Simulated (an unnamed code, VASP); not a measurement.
Two plane-wave programs on SiS2

```
CELL_PARAMETERS angstrom
-2.71000 2.71000 4.35900
2.71000 -2.71000 4.35900
2.71000 2.71000 -4.35900
ATOMIC_POSITIONS crystal
Si 0.00000 0.00000 0.00000
Si 0.75000 0.25000 0.50000
S 0.37500 0.35220 0.47720
S 0.64780 0.12500 0.02280
S 0.87500 0.89780 0.52280
S 0.10220 0.62500 0.97720
```

Alike in both runs: functional r2SCAN; k mesh 9 × 9 × 9; occupations fermi-dirac, width 0.01 eV; no spin polarisation.

The unnamed code relaxed the structure, and its values are those at the end. VASP's run is a single point on that final structure, the one shown.

|  | VASP | unnamed code |
| --- | --- | --- |
| version | VASP 6.6.1 | unnamed code |
| potentials or method | VASP PAW PBE potentials, release 64 (Si, S) | plane-wave PAW, scalar-relativistic |
| plane-wave cutoff (eV) | 550 | 500 |
| valence electrons in the cell | 32 | 32 |

The unnamed code gave:

- gap on the k mesh at the Fermi level (eV): 3.30
- pressure (GPa): 1.5
- rms of the force components (eV/Å): 0.001

Problem. What did VASP give for the same quantities?

Solution. gap on the k mesh at the Fermi level (eV): 3.33; pressure (GPa): 1.2; rms of the force components (eV/Å): 0.016.

VASP's potentials were made for PBE, not for r2SCAN. With one functional, cell and mesh, what is left measures potentials, basis and numerics. The unnamed code's warnings: stress scf threshold loose.

Time and hardware:

|  | unnamed code | VASP |
| --- | --- | --- |
| wall time | 129 s | not given |
| run on | 1 thread | 1 core |
| processor | Arm Neoverse V1 | virtual AMD Turin |
| launch command | `dft run input.yaml --threads 1 --pin off --max-ram 3072MiB --backend cpu --events-out ev --progress --plain --runs-dir out` | `mpirun -np 1 vasp_std > vasp.out` |

Each run was timed once on a shared host, so it is rough. The unnamed code's time covers its whole relaxation, of 2 steps. The unnamed code was a development build.
